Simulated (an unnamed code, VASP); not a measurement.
# Ti: VASP beside the unnamed code

```xyz
2
Lattice="-2.0293 1.6651 1.4853 1.6651 -2.0293 1.4853 3.6915 3.6915 -2.1524" Properties=species:S:1:pos:R:3 pbc="T T T"
Ti   -1.8759    1.5116    1.4853
Ti    0.5866    2.7406    0.4091
```

Alike in both runs: task single point; functional PBE; k mesh 23 × 23 × 11; occupations fermi-dirac, width 0.1 eV; no spin polarisation.

|  | VASP | unnamed code |
| --- | --- | --- |
| version | VASP 6.6.1 | unnamed code |
| potentials or method | VASP PAW PBE potentials, release 64 (Ti_sv) | plane waves (420 eV) with PAW, scalar-relativistic |
| plane-wave cutoff (eV) | 520 | 420 |
| valence electrons in the cell | 24 | 24 |

|  | VASP | unnamed code | unnamed code less VASP |
| --- | --- | --- | --- |
| pressure (GPa) | -7.6 | -7.4 | +0.14 |
| traceless stress, the component that is largest in VASP (GPa) | -0.06 | -0.06 | +0.003 |
